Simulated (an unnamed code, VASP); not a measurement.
## Sc2Al: VASP beside the unnamed code

Contents of INCAR:

```
PREC = Accurate ; ENCUT = 520
EDIFF = 1E-6 ; ISMEAR = 0
SIGMA = 0.15 ; LREAL = False
LASPH = True ; NELM = 100
ALGO = Fast ; ISIF = 2
LWAVE = False ; LCHARG = False
GGA = PS ; NBANDS = 34
```

The input KPOINTS:

```
regular mesh
0
Gamma
  12 12 8
```

POSCAR

```
Sc2Al
1.0
    4.9721714466      0.0000000000      0.0000000000
   -2.4860857233      4.3060267847      0.0000000000
    0.0000000000      0.0000000000      6.3897238862
Sc Al
4 2
Direct
    0.0000000000      0.0000000000      0.0000000000
    0.0000000000      0.0000000000      0.5000000000
    0.3333333333      0.6666666667      0.7500000000
    0.6666666667      0.3333333333      0.2500000000
    0.3333333333      0.6666666667      0.2500000000
    0.6666666667      0.3333333333      0.7500000000
```

Input for the unnamed code:

```yaml
crystal:
  lattice:
    - [4.9721714466, 0.0, 0.0]
    - [-2.4860857233, 4.3060267847, 0.0]
    - [0.0, 0.0, 6.3897238862]
  atoms:
    - { symbol: Sc, position: [0.0, 0.0, 0.0] }
    - { symbol: Sc, position: [0.0, 0.0, 0.5] }
    - { symbol: Sc, position: [0.3333333333, 0.6666666667, 0.75] }
    - { symbol: Sc, position: [0.6666666667, 0.3333333333, 0.25] }
    - { symbol: Al, position: [0.3333333333, 0.6666666667, 0.25] }
    - { symbol: Al, position: [0.6666666667, 0.3333333333, 0.75] }
basis:
  ecutwfc: 420
kpoints:
  mp_grid: { grid: [12, 12, 8] }
hamiltonian:
  xc: pbesol
scf:
  occupations: { method: gaussian, width: 0.15 }
output:
  forces: true
  stress: true
  eigenvalues: true
```

Change from the starting cell: strain +0.025 along x and y, +0.050 along z, atoms carried along.

Alike in both runs: task single point; functional PBEsol; k mesh 12 × 12 × 8; occupations gaussian, width 0.15 eV; no spin polarisation.

|  | VASP | unnamed code |
| --- | --- | --- |
| version | VASP 6.6.1 | unnamed code |
| potentials or method | VASP PAW PBE potentials, release 64 (Sc_sv, Al) | scalar-relativistic, plane waves, PAW |
| plane-wave cutoff (eV) | 520 | 420 |
| valence electrons in the cell | 50 | 50 |

|  | VASP | unnamed code | unnamed code less VASP |
| --- | --- | --- | --- |
| gap on the k mesh at the Fermi level (eV) | none | none | - |
| pressure (GPa) | -5.9 | -5.9 | -0.06 |
| traceless stress, the component that is largest in VASP (GPa) | -0.99 | -0.98 | +0.018 |

VASP's potentials were made for PBE, not for PBEsol. A gap of «none» marks a metal or a gap that the smearing closes. The functional is the same, so the differences come from potentials, cutoffs and numerics.

Run times:

|  | VASP | unnamed code |
| --- | --- | --- |
| wall time | not given | 9.7 s |
| run on | 1 core | 2 threads |
| processor | AMD EPYC 9R45 (Zen 5) | Intel Xeon Platinum 8259CL (Skylake/Cascade Lake) |
| launch command | `mpirun -np 1 vasp_std > vasp.out` | `dft run input.yaml --threads 2 --pin off --max-ram 5120MiB --backend cpu --events-out ev --progress --plain --runs-dir out` |

Each time is that of a single run on a shared host, so it is rough. A time includes anything else that the run computed. The unnamed code was a development build. These times show the scale of the cost.
